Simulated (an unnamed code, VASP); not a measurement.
**Rb: VASP beside the unnamed code**

```
Rb
1.0
     2.44587   -4.28051    0.00000
     2.44587    4.28051    0.00000
     0.00000    0.00000    8.44837
Rb
2
Direct
  0.83600 0.16400 0.75000
  0.16400 0.83600 0.25000
```

Change from the starting cell: volume 88.451 Å^3 an atom, stretch along c over the lengths across it, relative to the relaxed cell 1.0625.

Alike in both runs: task single point; functional PBE; dispersion D3(BJ); k mesh 12 × 12 × 6; occupations gaussian, width 0.15 eV; no spin polarisation.

|  | VASP | unnamed code |
| --- | --- | --- |
| version | VASP 6.6.1 | unnamed code |
| potentials or method | VASP PAW PBE potentials, release 64 (Rb_sv) | scalar-relativistic, plane waves, PAW |
| plane-wave cutoff (eV) | 520 | 420 |
| valence electrons in the cell | 18 | 18 |

```tsv
	VASP	unnamed code	unnamed code less VASP
gap on the k mesh at the Fermi level (eV)	none	none	-
pressure (GPa)	-0.1	-0.1	0.00
traceless stress, the component that is largest in VASP (GPa)	-0.16	-0.16	0.000
```

A gap of «none» marks a metal or a gap that the smearing closes.

How long it took:

- unnamed code: 15 s of wall time on 1 thread of an Arm Neoverse V2, started by `dft run input.yaml --threads 1 --pin off --max-ram 2048MiB --backend cpu --events-out ev --progress --plain --runs-dir out`.

Each time is that of a single run on a shared host, so it is rough. A run may also have computed things that aren't shown. The unnamed code was a development build.
